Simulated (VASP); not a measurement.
# SrPrI (P4/mmm) in VASP: notebook

SrPrI is run at these levels: PBE; tasks: single point, relaxation of cell and atoms.

Program: VASP 6.6.1. These are calculated values, not measurements. Logs are shortened: lines on timing, memory, paths and dates and some standing lists are left out, and cuts for length are marked.

### Step 1. The cell of the first run

It takes space group P4/mmm (No. 123, tetragonal). The conventional cell has a = 4.529 Å, b = 4.529 Å, c = 5.935 Å, α = 90.00°, β = 90.00°, γ = 90.00°. Sr (site symmetry 4/mmm) has 2 Pr at 2.97 Å and 4 I at 3.20 Å within 3.9 Å. Pr (site symmetry 4/mmm) has 2 Sr at 2.97 Å within 3.9 Å. I (site symmetry 4/mmm) has 4 Sr at 3.20 Å and 8 Pr at 4.37 Å and 4 I at 4.53 Å within 4.6 Å.

The cell was generated, and may not be a known phase.

### Step 2. Single point, PBE

INCAR reads:

```
PREC = Accurate ; ENCUT = 500
EDIFF = 1E-6 ; ISMEAR = 0
SIGMA = 0.1 ; LREAL = False
LASPH = True ; NELM = 200
ALGO = Normal ; ISIF = 2
LWAVE = False ; LCHARG = False
GGA = PE ; NBANDS = 21
GGA_COMPAT = False ; LMAXMIX = 6
```

KPOINTS reads:

```
Automatic mesh
0
Gamma
  4 4 4
```

POSCAR reads:

```
SrPrI
1.0
    4.5289955200      0.0000000000      0.0000000000
    0.0000000000      4.5289955200      0.0000000000
    0.0000000000      0.0000000000      5.9348386600
Sr Pr I
1 1 1
Direct
    0.5000000000      0.5000000000      0.0000000000
    0.5000000000      0.5000000000      0.5000000000
    0.0000000000      0.0000000000      0.0000000000
```

Potentials or basis: VASP PAW PBE potentials, release 64 (Sr_sv, Pr_3, I), 4f in core.

On the command line:

```
$ cat potpaw_PBE.64/Sr_sv/POTCAR potpaw_PBE.64/Pr_3/POTCAR potpaw_PBE.64/I/POTCAR > POTCAR
$ mpirun -np 1 vasp_std > vasp.out
```

OUTCAR:

```text
PREC = Accurate
   ENCUT = 500
   EDIFF = 1E-6
   ISMEAR = 0
   LREAL = False
   LASPH = True
   NELM = 200
   ISIF = 2
   GGA = PE

 ion  position               nearest neighbor table
   1  0.500  0.500  0.000-   2 2.97   2 2.97   3 3.20   3 3.20   3 3.20   3 3.20
   2  0.500  0.500  0.500-   1 2.97   1 2.97
   3  0.000  0.000  0.000-   1 3.20   1 3.20   1 3.20   1 3.20

  LATTYP: Found a simple tetragonal cell.
 ALAT       =     4.5289955200
 C/A-ratio  =     1.3104094791

  Lattice vectors:

 A1 = (   4.5289955200,   0.0000000000,   0.0000000000)
 A2 = (   0.0000000000,   4.5289955200,   0.0000000000)
 A3 = (   0.0000000000,   0.0000000000,   5.9348386600)

Analysis of symmetry for initial positions (statically):
=====================================================================
 Subroutine PRICEL returns:
 Original cell was already a primitive cell.

 Routine SETGRP: Setting up the symmetry group for a
 simple tetragonal supercell.

 Subroutine GETGRP returns: Found 16 space group operations
 (whereof 16 operations were pure point group operations)
 out of a pool of 16 trial point group operations.

The static configuration has the point symmetry D_4h.

Analysis of symmetry for dynamics (positions and initial velocities):
=====================================================================
 Subroutine PRICEL returns:
 Original cell was already a primitive cell.

 Routine SETGRP: Setting up the symmetry group for a
 simple tetragonal supercell.

 Subroutine GETGRP returns: Found 16 space group operations
 (whereof 16 operations were pure point group operations)
 out of a pool of 16 trial point group operations.

The dynamic configuration has the point symmetry D_4h.

 Subroutine INISYM returns: Found 16 space group operations
 (whereof 16 operations are pure point group operations),
 and found     1 'primitive' translations

----------------------------------------------------------------------------------------

                                     Primitive cell

  volume of cell :     121.7342

  direct lattice vectors                    reciprocal lattice vectors
     4.528995520  0.000000000  0.000000000     0.220799512  0.000000000  0.000000000
     0.000000000  4.528995520  0.000000000     0.000000000  0.220799512  0.000000000
     0.000000000  0.000000000  5.934838660     0.000000000  0.000000000  0.168496577

  length of vectors
     4.528995520  4.528995520  5.934838660     0.220799512  0.220799512  0.168496577

  position of ions in fractional coordinates (direct lattice)
     0.500000000  0.500000000  0.000000000
     0.500000000  0.500000000  0.500000000
     0.000000000  0.000000000  0.000000000

  ion indices of the primitive-cell ions
   primitive index   ion index
                 1           1
                 2           2
                 3           3

----------------------------------------------------------------------------------------

 KPOINTS: Automatic mesh

Automatic generation of k-mesh.
 Grid dimensions read from file:
 generate k-points for:    4    4    4

 Generating k-lattice:

  Cartesian coordinates                     Fractional coordinates (reciprocal lattice)
     0.055199878  0.000000000  0.000000000     0.250000000  0.000000000  0.000000000
     0.000000000  0.055199878  0.000000000     0.000000000  0.250000000  0.000000000
     0.000000000  0.000000000  0.042124144     0.000000000  0.000000000  0.250000000

  Length of vectors
     0.055199878  0.055199878  0.042124144

  Shift w.r.t. Gamma in fractional coordinates (k-lattice)
     0.000000000  0.000000000  0.000000000

 Subroutine IBZKPT returns following result:
 ===========================================

 Found     18 irreducible k-points:

 Following reciprocal coordinates:
            Coordinates               Weight
  0.000000  0.000000  0.000000      1.000000
  0.250000  0.000000  0.000000      4.000000
  0.500000  0.000000  0.000000      2.000000
  0.250000  0.250000  0.000000      4.000000
  0.500000  0.250000  0.000000      4.000000
  0.500000  0.500000  0.000000      1.000000
[... 10 lines left out ...]
  0.500000  0.250000  0.500000      4.000000
  0.500000  0.500000  0.500000      1.000000
   k-points           NKPTS =     18   k-points in BZ     NKDIM =     18   number of bands    NBANDS=     21
   number of dos      NEDOS =    301   number of ions     NIONS =      3
   total plane-waves  NPLWV =  62208
   dimension x,y,z NGX =    36 NGY =   36 NGZ =   48
   dimension x,y,z NGXF=    72 NGYF=   72 NGZF=   96
   ions per type =               1   1   1
   NGX,Y,Z   is equivalent  to a cutoff of  13.21, 13.21, 13.45 a.u.
   NGXF,Y,Z  is equivalent  to a cutoff of  26.43, 26.43, 26.89 a.u.
 SYSTEM =  unknown system
   PREC   = accura    normal or accurate (medium, high low for compatibility)
   ISTART =      0    job   : 0-new  1-cont  2-samecut
   ICHARG =      2    charge: 1-file 2-atom 10-const
   ISPIN  =      1    spin polarized calculation?
   LNONCOLLINEAR =      F non collinear calculations
   LSORBIT =      F    spin-orbit coupling
   LASPH  =      T    aspherical Exc in radial PAW
   ENCUT  =  500.0 eV  36.75 Ry    6.06 a.u.   8.26  8.26 10.82*2*pi/ulx,y,z
   NELM   =    200;   NELMIN=  2; NELMDL= -5     # of ELM steps
   EDIFF  = 0.1E-05   stopping-criterion for ELM
   LREAL  =      F    real-space projection
   EDIFFG = 0.1E-04   stopping-criterion for IOM
   NSW    =      0    number of steps for IOM
   IBRION =     -1    ionic relax: 0-MD 1-quasi-New 2-CG
   NFREE  =      0    steps in history (QN), initial steepest desc. (CG)
   ISIF   =      2    stress and relaxation
   ISYM   =      2    0-nonsym 1-usesym 2-fastsym
   POTIM  = 0.5000    time-step for ionic-motion
   TEBEG  =    0.0;   TEEND  =   0.0 temperature during run
   PSTRESS=    0.0 pullay stress
   NELECT =      28.0000    total number of electrons
   NUPDOWN=      -1.0000    fix difference up-down
   EMIN   =  10.00;   EMAX   =-10.00  energy-range for DOS
   EFERMI =   0.00;   METHOD = LEGACY
   ISMEAR =     0;   SIGMA  =   0.10  broadening in eV -4-tet -1-fermi 0-gaus
   EFERMI_NEDOS =   21; number of points for ismear=-14 and -15
   IALGO  =     38    algorithm
   IMIX   =      4    mixing-type and parameters
     AMIX     =   0.40;   BMIX     =  1.00
     AMIX_MAG =   1.60;   BMIX_MAG =  1.00
  volume/ion in A,a.u.               =      40.58       273.83
  Fermi-wavevector in a.u.,A,eV,Ry     =   1.003052  1.895493 13.688992  1.006113
  Thomas-Fermi vector in A             =   2.135578
   LORBIT       =      0    0 simple, 1 ext, 2 COOP (PROOUT), +10 PAW based schemes
   GGA     = PE    functional components
   LHFCALC =     F    Hartree Fock is set to
   AEXX    =    0.0000 exact exchange contribution
   IVDW    =     0    specifies the selected vdW correction
   LEPSILON=     F    determine dielectric tensor
   LRPA    =     F    only Hartree local field effects (RPA)
 non-spin polarized calculation
 Gauss-broadening in eV      SIGMA  =   0.10
  energy-cutoff  :      500.00
  volume of cell :      121.73
 maximum number of plane-waves:      3105
 NGX is ok and might be reduce to    36
   NGX = 17   NGY = 17   NGZ = 21

 number of electron      28.0000001 magnetization

 Free energy of the ion-electron system (eV)
  ---------------------------------------------------
  ext. energy  EPLUGINS =         0.00000000
  ---------------------------------------------------
  free energy    TOTEN  =        -6.73156468 eV

  energy without entropy =       -6.70433144  energy(sigma->0) =       -6.71794806

 E-fermi :   3.8091     XC(G=0):  -8.4750

 val. band max:        3.7768206036   @ k =   0.5000   0.0000   0.2500
 cond. band min:       3.8100793631   @ k =   0.5000   0.0000   0.5000
 fundamental gap:      0.0332587595
 Fermi energy:         3.8090502751

 k-point     1 :       0.0000    0.0000    0.0000
  band No.  band energies     occupation
      1     -33.5458      2.00000
      2     -32.2024      2.00000
      3     -16.4385      2.00000
      4     -15.4144      2.00000
      5     -15.4144      2.00000
      6     -14.2751      2.00000
[... 13 lines left out ...]
     20       5.8983      0.00000
     21       6.9627      0.00000

 k-point     2 :       0.2500    0.0000    0.0000
  band No.  band energies     occupation
      1     -33.5443      2.00000
      2     -32.2009      2.00000
      3     -16.4334      2.00000
      4     -15.4580      2.00000
      5     -15.4109      2.00000
      6     -14.3677      2.00000
[... 13 lines left out ...]
     20       7.2701      0.00000
     21       7.2994      0.00000

 k-point     3 :       0.5000    0.0000    0.0000
  band No.  band energies     occupation
      1     -33.5428      2.00000
      2     -32.1994      2.00000
      3     -16.4283      2.00000
      4     -15.5013      2.00000
      5     -15.4073      2.00000
      6     -14.4533      2.00000
[... 13 lines left out ...]
     20       6.6993      0.00000
     21       7.2878      0.00000

 k-point     4 :       0.2500    0.2500    0.0000
  band No.  band energies     occupation
      1     -33.5428      2.00000
      2     -32.1994      2.00000
      3     -16.4286      2.00000
      4     -15.4545      2.00000
      5     -15.4507      2.00000
      6     -14.3574      2.00000
[... 13 lines left out ...]
     20       6.6639      0.00000
     21       7.6113      0.00000

 k-point     5 :       0.5000    0.2500    0.0000
  band No.  band energies     occupation
      1     -33.5413      2.00000
      2     -32.1980      2.00000
      3     -16.4238      2.00000
      4     -15.4939      2.00000
      5     -15.4472      2.00000
      6     -14.4023      2.00000
[... 13 lines left out ...]
     20       7.7149      0.00000
     21       7.8365      0.00000
[... 238 lines left out ...]
     20       6.8116      0.00000
     21       6.9484      0.00000

 k-point    16 :       0.2500    0.2500    0.5000
  band No.  band energies     occupation
      1     -33.5191      2.00000
      2     -32.2342      2.00000
      3     -15.6740      2.00000
      4     -15.4230      2.00000
      5     -15.4218      2.00000
      6     -14.5809      2.00000
[... 13 lines left out ...]
     20       6.1086      0.00000
     21       6.1868      0.00000

 k-point    17 :       0.5000    0.2500    0.5000
  band No.  band energies     occupation
      1     -33.5177      2.00000
      2     -32.2327      2.00000
      3     -15.6701      2.00000
      4     -15.4601      2.00000
      5     -15.4189      2.00000
      6     -14.5772      2.00000
[... 13 lines left out ...]
     20       6.9595      0.00000
     21       7.0404      0.00000

 k-point    18 :       0.5000    0.5000    0.5000
  band No.  band energies     occupation
      1     -33.5163      2.00000
      2     -32.2311      2.00000
      3     -15.6664      2.00000
      4     -15.4561      2.00000
      5     -15.4561      2.00000
      6     -14.5740      2.00000
[... 13 lines left out ...]
     20       6.7126      0.00000
     21       7.6573      0.00000

------------------------ aborting loop because EDIFF is reached ----------------------------------------

  FORCE on cell =-STRESS in cart. coord.  units (eV):
  Direction    XX          YY          ZZ          XY          YZ          ZX
  --------------------------------------------------------------------------------------
  -------------------------------------------------------------------------------------
  Total       -0.5940823     -0.5940823      7.5042652      0.0000000      0.0000000      0.0000000
  in kB       -7.8188793     -7.8188793     98.7656797      0.0000000      0.0000000      0.0000000
  external PRESSURE =      27.7093071 kB  Pullay stress =       0.0000000 kB

 VOLUME and BASIS-vectors are now :
 -----------------------------------------------------------------------------
  energy-cutoff  :      500.00
  volume of cell :      121.73
      direct lattice vectors                 reciprocal lattice vectors
     4.528995520  0.000000000  0.000000000     0.220799512  0.000000000  0.000000000
     0.000000000  4.528995520  0.000000000     0.000000000  0.220799512  0.000000000
     0.000000000  0.000000000  5.934838660     0.000000000  0.000000000  0.168496577

 POSITION                                       TOTAL-FORCE (eV/Angst)
 -----------------------------------------------------------------------------------
      2.26450      2.26450      0.00000         0.000000      0.000000      0.000000
      2.26450      2.26450      2.96742         0.000000      0.000000      0.000000
      0.00000      0.00000      0.00000         0.000000      0.000000      0.000000
 -----------------------------------------------------------------------------------
    total drift:                                0.000000      0.000000      0.000000

  FREE ENERGIE OF THE ION-ELECTRON SYSTEM (eV)
  ---------------------------------------------------
  free  energy   TOTEN  =        -6.7315646811 eV

  energy  without entropy=       -6.7043314390  energy(sigma->0) =       -6.71794806
```

Wall time 60 s (1 thread of Intel Xeon Platinum 8488C (Sapphire Rapids), shared host); peak memory 0.26 GiB.

What came out:

```yaml
Free_energy: -6.7316 eV
Pressure: 2.8 GPa
Band_gap_on_the_k_mesh: zero (bands 14 and 15 overlap by 1.33 eV)
```

Levels at points of the mesh, in eV from the Fermi level:
| k point | band 12 | band 13 | band 14 | band 15 | band 16 | band 17 |
| --- | --- | --- | --- | --- | --- | --- |
| (0.00, 0.00, 0.00) | -3.88 | -1.96 | -0.81 | -0.70 | -0.10 | -0.10 |
| (0.50, 0.00, 0.00) | -4.41 | -0.84 | -0.07 | 0.13 | 0.14 | 0.79 |
| (0.50, 0.50, 0.00) | -3.84 | -1.23 | -1.23 | -0.91 | -0.08 | 2.16 |
| (0.00, 0.00, 0.50) | -3.89 | -0.11 | -0.05 | 0.10 | 0.92 | 1.47 |
| (0.50, 0.00, 0.50) | -4.42 | -0.80 | 0.00 | 1.29 | 1.31 | 1.79 |
| (0.50, 0.50, 0.50) | -4.16 | 0.25 | 0.25 | 0.85 | 0.85 | 0.92 |

Caveat: the stress differs along the axes, from -1 to 10 GPa; spin-orbit coupling is left out, which moves the levels of the heavy elements; the 4f electrons are frozen in the core, so they carry no moment and show no levels; the run has no spin polarisation. Spin polarisation is off, so any magnetic state and its effect on volume and gap are missing.

### Step 3. Single point, PBE

This run uses another cell than the first one, of 51.94 Å³/atom.

INCAR reads:

```
ALGO = Normal ; EDIFF = 1E-6
ENCUT = 500 ; GGA = PE
GGA_COMPAT = F ; ISIF = 2
ISMEAR = 0 ; LASPH = T
LCHARG = F ; LMAXMIX = 6
LREAL = F ; LWAVE = F
NBANDS = 21 ; NELM = 200
PREC = Accurate ; SIGMA = 0.1
```

KPOINTS reads:

```
k-points
0
Gamma
  4 4 4
```

POSCAR reads:

```
SrPrI
1.0
    4.4987204508      0.0000000000      0.0000000000
    0.0000000000      4.4987204508      0.0000000000
    0.0000000000      0.0000000000      7.6991217517
Sr Pr I
1 1 1
Direct
    0.5000000000      0.5000000000      0.0000000000
    0.5000000000      0.5000000000      0.5000000000
    0.0000000000      0.0000000000      0.0000000000
```

Potentials or basis: VASP PAW PBE potentials, release 64 (Sr_sv, Pr_3, I), 4f in core.

On the command line:

```
$ cat potpaw_PBE.64/Sr_sv/POTCAR potpaw_PBE.64/Pr_3/POTCAR potpaw_PBE.64/I/POTCAR > POTCAR
$ mpirun -np 1 vasp_std > vasp.out
```

It took 71 s on 1 thread of Intel Xeon Platinum 8488C (Sapphire Rapids), shared host; peak memory 0.28 GiB.

The run converged. Its results:

* Free energy: -7.6996 eV
* Pressure: 0.1 GPa
* Band gap on the k mesh: zero (bands 14 and 15 overlap by 0.88 eV)

Stress tensor (GPa, compression positive):
```
0.09 0.00 0.00
0.00 0.09 0.00
0.00 0.00 0.21
```

Levels at points of the mesh, in eV from the Fermi level:
| k point | band 11 | band 12 | band 13 | band 14 | band 15 | band 16 | band 17 | band 18 |
| --- | --- | --- | --- | --- | --- | --- | --- | --- |
| (0.00, 0.00, 0.00) | -4.13 | -4.13 | -2.39 | -0.55 | -0.50 | 0.18 | 1.00 | 1.00 |
| (0.50, 0.00, 0.00) | -4.81 | -4.44 | -1.06 | -0.13 | 0.29 | 0.37 | 1.24 | 1.27 |
| (0.50, 0.50, 0.00) | -4.97 | -4.00 | -0.63 | -0.44 | -0.44 | -0.38 | 2.21 | 2.21 |
| (0.00, 0.00, 0.50) | -4.13 | -4.13 | -1.48 | -0.45 | -0.20 | -0.20 | 0.39 | 1.46 |
| (0.50, 0.00, 0.50) | -4.81 | -4.42 | -1.00 | -0.17 | 0.31 | 0.97 | 1.03 | 1.21 |
| (0.50, 0.50, 0.50) | -4.98 | -4.04 | -0.15 | 0.37 | 0.37 | 0.45 | 0.45 | 0.47 |

Caveat: spin-orbit coupling is left out, which moves the levels of the heavy elements; the 4f electrons are frozen in the core, so they carry no moment and show no levels; the run has no spin polarisation. Spin polarisation is off, so any magnetic state and its effect on volume and gap are missing.

(Continued in part 2 of 3.)

The gap in the log of VASP goes by the Fermi energy; the results here count the filled bands.